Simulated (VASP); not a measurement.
# Pb (Fm-3m) in VASP: single point with PBE

Aim: the single point of Pb with PBE.

All numbers are computed with VASP 6.6.1; they aren't measurements. Logs are shortened: lines on timing, memory, paths and dates and some standing lists are left out, and cuts for length are marked.

## Step 1: The cell of the first run

Symmetry: Fm-3m, No. 225, cubic system. The conventional cell has a = 5.034 Å, b = 5.034 Å, c = 5.034 Å, α = 90.00°, β = 90.00°, γ = 90.00°. Pb (site symmetry m-3m) has 12 Pb at 3.56 Å within 4.7 Å.

## Step 2: Single point, PBE

Contents of INCAR:

```
  ALGO = Normal
  EDIFF = 1E-6
  ENCUT = 500
  GGA = PE
  GGA_COMPAT = False
  ISIF = 2
  ISMEAR = -1
  LASPH = True
  LCHARG = False
  LREAL = False
  LWAVE = False
  NBANDS = 13
  NELM = 120
  PREC = Accurate
  SIGMA = 0.05
```

Contents of KPOINTS:

```
k-points
0
Gamma
  11 11 11
```

Contents of POSCAR:

```
Pb
1.0
    0.0000000000      2.5167653801      2.5167653801
    2.5167653801      0.0000000000      2.5167653801
    2.5167653801      2.5167653801      0.0000000000
Pb
1
Direct
    0.0000000000      0.0000000000      0.0000000000
```

Potentials or basis: VASP PAW PBE potentials, release 64 (Pb_d).

Command:

```bash
cat potpaw_PBE.64/Pb_d/POTCAR > POTCAR
mpirun -np 1 vasp_std > vasp.out
```

OUTCAR:

```text
EDIFF = 1E-6
   ENCUT = 500
   GGA = PE
   ISIF = 2
   ISMEAR = -1
   LASPH = True
   LREAL = False
   NELM = 120
   PREC = Accurate

 ion  position               nearest neighbor table
   1  0.000  0.000  0.000-

  LATTYP: Found a face centered cubic cell.
 ALAT       =     5.0335307602

  Lattice vectors:

 A1 = (   0.0000000000,   2.5167653801,   2.5167653801)
 A2 = (   2.5167653801,   0.0000000000,   2.5167653801)
 A3 = (   2.5167653801,   2.5167653801,   0.0000000000)

Analysis of symmetry for initial positions (statically):
=====================================================================
 Subroutine PRICEL returns:
 Original cell was already a primitive cell.

 Routine SETGRP: Setting up the symmetry group for a
 face centered cubic supercell.

 Subroutine GETGRP returns: Found 48 space group operations
 (whereof 48 operations were pure point group operations)
 out of a pool of 48 trial point group operations.

The static configuration has the point symmetry O_h .

Analysis of symmetry for dynamics (positions and initial velocities):
=====================================================================
 Subroutine PRICEL returns:
 Original cell was already a primitive cell.

 Routine SETGRP: Setting up the symmetry group for a
 face centered cubic supercell.

 Subroutine GETGRP returns: Found 48 space group operations
 (whereof 48 operations were pure point group operations)
 out of a pool of 48 trial point group operations.

The dynamic configuration has the point symmetry O_h .

 Subroutine INISYM returns: Found 48 space group operations
 (whereof 48 operations are pure point group operations),
 and found     1 'primitive' translations

----------------------------------------------------------------------------------------

                                     Primitive cell

  volume of cell :      31.8829

  direct lattice vectors                    reciprocal lattice vectors
     0.000000000  2.516765380  2.516765380    -0.198667704  0.198667704  0.198667704
     2.516765380  0.000000000  2.516765380     0.198667704 -0.198667704  0.198667704
     2.516765380  2.516765380  0.000000000     0.198667704  0.198667704 -0.198667704

  length of vectors
     3.559243734  3.559243734  3.559243734     0.344102557  0.344102557  0.344102557

  position of ions in fractional coordinates (direct lattice)
     0.000000000  0.000000000  0.000000000

  ion indices of the primitive-cell ions
   primitive index   ion index
                 1           1

----------------------------------------------------------------------------------------

 KPOINTS: k-points

Automatic generation of k-mesh.
 Grid dimensions read from file:
 generate k-points for:   11   11   11

 Generating k-lattice:

  Cartesian coordinates                     Fractional coordinates (reciprocal lattice)
    -0.018060700  0.018060700  0.018060700     0.090909091  0.000000000  0.000000000
     0.018060700 -0.018060700  0.018060700     0.000000000  0.090909091  0.000000000
     0.018060700  0.018060700 -0.018060700     0.000000000  0.000000000  0.090909091

  Length of vectors
     0.031282051  0.031282051  0.031282051

  Shift w.r.t. Gamma in fractional coordinates (k-lattice)
     0.000000000  0.000000000  0.000000000

 Subroutine IBZKPT returns following result:
 ===========================================

 Found     56 irreducible k-points:

 Following reciprocal coordinates:
            Coordinates               Weight
  0.000000  0.000000  0.000000      1.000000
  0.090909  0.000000  0.000000      8.000000
  0.181818  0.000000  0.000000      8.000000
  0.272727  0.000000  0.000000      8.000000
  0.363636  0.000000  0.000000      8.000000
  0.454545  0.000000  0.000000      8.000000
[... 16 lines left out ...]
 -0.272727  0.181818  0.000000     24.000000
 -0.181818  0.181818  0.000000     12.000000
 [... further k-points ...]
   k-points           NKPTS =     56   k-points in BZ     NKDIM =     56   number of bands    NBANDS=     13
   number of dos      NEDOS =    301   number of ions     NIONS =      1
   total plane-waves  NPLWV =  21952
   dimension x,y,z NGX =    28 NGY =   28 NGZ =   28
   dimension x,y,z NGXF=    56 NGYF=   56 NGZF=   56
   ions per type =               1
   NGX,Y,Z   is equivalent  to a cutoff of  13.08, 13.08, 13.08 a.u.
   NGXF,Y,Z  is equivalent  to a cutoff of  26.16, 26.16, 26.16 a.u.
 SYSTEM =  unknown system
   PREC   = accura    normal or accurate (medium, high low for compatibility)
   ISTART =      0    job   : 0-new  1-cont  2-samecut
   ICHARG =      2    charge: 1-file 2-atom 10-const
   ISPIN  =      1    spin polarized calculation?
   LNONCOLLINEAR =      F non collinear calculations
   LSORBIT =      F    spin-orbit coupling
   LASPH  =      T    aspherical Exc in radial PAW
   ENCUT  =  500.0 eV  36.75 Ry    6.06 a.u.   6.49  6.49  6.49*2*pi/ulx,y,z
   NELM   =    120;   NELMIN=  2; NELMDL= -5     # of ELM steps
   EDIFF  = 0.1E-05   stopping-criterion for ELM
   LREAL  =      F    real-space projection
   EDIFFG = 0.1E-04   stopping-criterion for IOM
   NSW    =      0    number of steps for IOM
   IBRION =     -1    ionic relax: 0-MD 1-quasi-New 2-CG
   NFREE  =      0    steps in history (QN), initial steepest desc. (CG)
   ISIF   =      2    stress and relaxation
   ISYM   =      2    0-nonsym 1-usesym 2-fastsym
   POTIM  = 0.5000    time-step for ionic-motion
   TEBEG  =    0.0;   TEEND  =   0.0 temperature during run
   PSTRESS=    0.0 pullay stress
   NELECT =      14.0000    total number of electrons
   NUPDOWN=      -1.0000    fix difference up-down
   EMIN   =  10.00;   EMAX   =-10.00  energy-range for DOS
   EFERMI =   0.00;   METHOD = LEGACY
   ISMEAR =    -1;   SIGMA  =   0.05  broadening in eV -4-tet -1-fermi 0-gaus
   EFERMI_NEDOS =   21; number of points for ismear=-14 and -15
   IALGO  =     38    algorithm
   IMIX   =      4    mixing-type and parameters
     AMIX     =   0.40;   BMIX     =  1.00
     AMIX_MAG =   1.60;   BMIX_MAG =  1.00
  volume/ion in A,a.u.               =      31.88       215.16
  Fermi-wavevector in a.u.,A,eV,Ry     =   1.244318  2.351420 21.066278  1.548328
  Thomas-Fermi vector in A             =   2.378590
   LORBIT       =      0    0 simple, 1 ext, 2 COOP (PROOUT), +10 PAW based schemes
   GGA     = PE    functional components
   LHFCALC =     F    Hartree Fock is set to
   AEXX    =    0.0000 exact exchange contribution
   IVDW    =     0    specifies the selected vdW correction
   LEPSILON=     F    determine dielectric tensor
   LRPA    =     F    only Hartree local field effects (RPA)
 non-spin polarized calculation
  energy-cutoff  :      500.00
  volume of cell :       31.88
 maximum number of plane-waves:       869
 NGX is ok and might be reduce to    28

 number of electron      14.0000003 magnetization

 Free energy of the ion-electron system (eV)
  ---------------------------------------------------
  ext. energy  EPLUGINS =         0.00000000
  ---------------------------------------------------
  free energy    TOTEN  =        -3.56737416 eV

  energy without entropy =       -3.56444890  energy(sigma->0) =       -3.56591153

 E-fermi :   6.7529     XC(G=0):  -9.9469

 val. band max:        6.6943295148   @ k =   0.3636   0.2727   0.0000
 cond. band min:       6.7847009878   @ k =   0.2727   0.0000   0.0000
 fundamental gap:      0.0903714729
 Fermi energy:         6.7528721936

 k-point     1 :       0.0000    0.0000    0.0000
  band No.  band energies     occupation
      1     -10.3113      2.00000
      2     -10.3113      2.00000
      3     -10.3113      2.00000
      4     -10.1920      2.00000
      5     -10.1920      2.00000
      6      -4.6925      2.00000
      7      13.7586      0.00000
      8      13.7586      0.00000
      9      13.7586      0.00000
     10      16.4599      0.00000
     11      17.4384      0.00000
     12      18.8537      0.00000
     13      18.8537      0.00000

 k-point     2 :       0.0909    0.0000    0.0000
  band No.  band energies     occupation
      1     -10.3112      2.00000
      2     -10.3013      2.00000
      3     -10.3013      2.00000
      4     -10.1923      2.00000
      5     -10.1923      2.00000
      6      -4.5416      2.00000
      7      12.0859      0.00000
      8      13.5748      0.00000
      9      13.5748      0.00000
     10      16.0823      0.00000
     11      18.2561      0.00000
     12      19.1825      0.00000
     13      19.1825      0.00000

 k-point     3 :       0.1818    0.0000    0.0000
  band No.  band energies     occupation
      1     -10.3125      2.00000
      2     -10.2836      2.00000
      3     -10.2836      2.00000
      4     -10.1837      2.00000
      5     -10.1837      2.00000
      6      -4.0906      2.00000
      7       9.3814      0.00000
      8      13.1448      0.00000
      9      13.1448      0.00000
     10      15.6759      0.00000
     11      18.9160      0.00000
     12      19.3908      0.00000
     13      19.3908      0.00000
[... 305 lines left out ...]
 k-point    23 :      -0.2727    0.1818    0.0000
  band No.  band energies     occupation
      1     -10.2997      2.00000
      2     -10.2861      2.00000
      3     -10.2341      2.00000
      4     -10.1685      2.00000
      5     -10.1182      2.00000
      6      -2.2489      2.00000
      7       5.6424      2.00000
      8       8.3893      0.00000
      9      12.3245      0.00000
     10      15.2691      0.00000
     11      18.1170      0.00000
     12      18.9792      0.00000
     13      20.4407      0.00000

 k-point    24 :      -0.1818    0.1818    0.0000
  band No.  band energies     occupation
      1     -10.3039      2.00000
      2     -10.2817      2.00000
      3     -10.2290      2.00000
      4     -10.2160      2.00000
      5     -10.1297      2.00000
      6      -3.1120      2.00000
      7       7.4292      0.00000
      8       9.1492      0.00000
      9      13.1733      0.00000
     10      16.2622      0.00000
     11      17.6178      0.00000
     12      18.7958      0.00000
     13      19.2004      0.00000

 [... further k-points ...]

------------------------ aborting loop because EDIFF is reached ----------------------------------------

  FORCE on cell =-STRESS in cart. coord.  units (eV):
  Direction    XX          YY          ZZ          XY          YZ          ZX
  --------------------------------------------------------------------------------------
  -------------------------------------------------------------------------------------
  Total       -0.0169653     -0.0169653     -0.0169653      0.0000000      0.0000000      0.0000000
  in kB       -0.8525374     -0.8525374     -0.8525374      0.0000000      0.0000000      0.0000000
  external PRESSURE =      -0.8525374 kB  Pullay stress =       0.0000000 kB

 VOLUME and BASIS-vectors are now :
 -----------------------------------------------------------------------------
  energy-cutoff  :      500.00
  volume of cell :       31.88
      direct lattice vectors                 reciprocal lattice vectors
     0.000000000  2.516765380  2.516765380    -0.198667704  0.198667704  0.198667704
     2.516765380  0.000000000  2.516765380     0.198667704 -0.198667704  0.198667704
     2.516765380  2.516765380  0.000000000     0.198667704  0.198667704 -0.198667704

 POSITION                                       TOTAL-FORCE (eV/Angst)
 -----------------------------------------------------------------------------------
      0.00000      0.00000      0.00000         0.000000     -0.000000      0.000000
 -----------------------------------------------------------------------------------
    total drift:                               -0.000000     -0.000000     -0.000000

  FREE ENERGIE OF THE ION-ELECTRON SYSTEM (eV)
  ---------------------------------------------------
  free  energy   TOTEN  =        -3.5673741577 eV

  energy  without entropy=       -3.5644489026  energy(sigma->0) =       -3.56591153
```

Wall time 20 s (1 thread of Intel Xeon 8481C, shared host); peak memory 0.16 GiB.

What came out:

- Free energy: -3.5674 eV
- Pressure: -0.1 GPa
- Band gap on the k mesh: zero (bands 7 and 8 overlap by 8.38 eV)

Caveat: spin-orbit coupling is left out, which moves the levels of the heavy elements.

The gap in the log of VASP goes by the Fermi energy; the results here count the filled bands.